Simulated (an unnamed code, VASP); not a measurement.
## One calculation of C, two programs

```
CELL_PARAMETERS angstrom
-0.04369 -4.23061 0.02641
-2.28101 -2.11841 -3.11532
2.55598 -2.06796 -3.33504
ATOMIC_POSITIONS crystal
C 0.72300 0.45958 0.62142
C 0.89005 0.95642 0.98153
C 0.41383 0.72850 0.23134
C 0.24524 0.39761 0.74855
C 0.07946 0.63103 0.53367
C 0.18483 0.07405 0.92586
C 0.60527 0.65703 0.32962
C 0.85831 0.09579 0.62800
```

Change from the starting cell: all atoms moved at random (sigma 0.3 Å a component), cell strained at random (sigma 0.05).

Alike in both runs: task single point; functional r2SCAN; k mesh 8 × 8 × 8; occupations gaussian, width 0.05 eV; no spin polarisation.

|  | VASP | unnamed code |
| --- | --- | --- |
| version | VASP 6.6.1 | unnamed code |
| potentials or method | VASP PAW PBE potentials, release 64 (C) | scalar-relativistic, plane waves, PAW |
| plane-wave cutoff (eV) | 660 | 500 |
| valence electrons in the cell | 32 | 32 |

```csv
,VASP,unnamed code,unnamed code less VASP
gap on the k mesh at the Fermi level (eV),none,none,-
pressure (GPa),54.8,53.4,-1.38
"traceless stress, the component that is largest in VASP (GPa)",-80.68,-79.05,+1.627
rms of the force components (eV/Å),19.400,18.857,-0.5430
```

VASP's potentials were made for PBE, not for r2SCAN. Atom by atom the forces differ by 0.553 eV/Å (rms over components). A gap of «none» marks a metal or a gap that the smearing closes. Both programs put the cell under a high pressure, so it lies far from rest at this level.

Cost of the runs:

|  | VASP | unnamed code |
| --- | --- | --- |
| wall time | not given | 37 s |
| run on | 1 core | 2 threads |
| processor | AMD EPYC 9R45 (Zen 5) | Arm Neoverse V2 |
| launch command | `mpirun -np 1 vasp_std > vasp.out` | `dft run input.yaml --threads 2 --pin off --max-ram 5120MiB --backend cpu --events-out ev --progress --plain --runs-dir out` |

Each run was timed once on a shared host, so it is rough. A time includes anything else that the run computed. The unnamed code was a development build. These times show the scale of the cost.
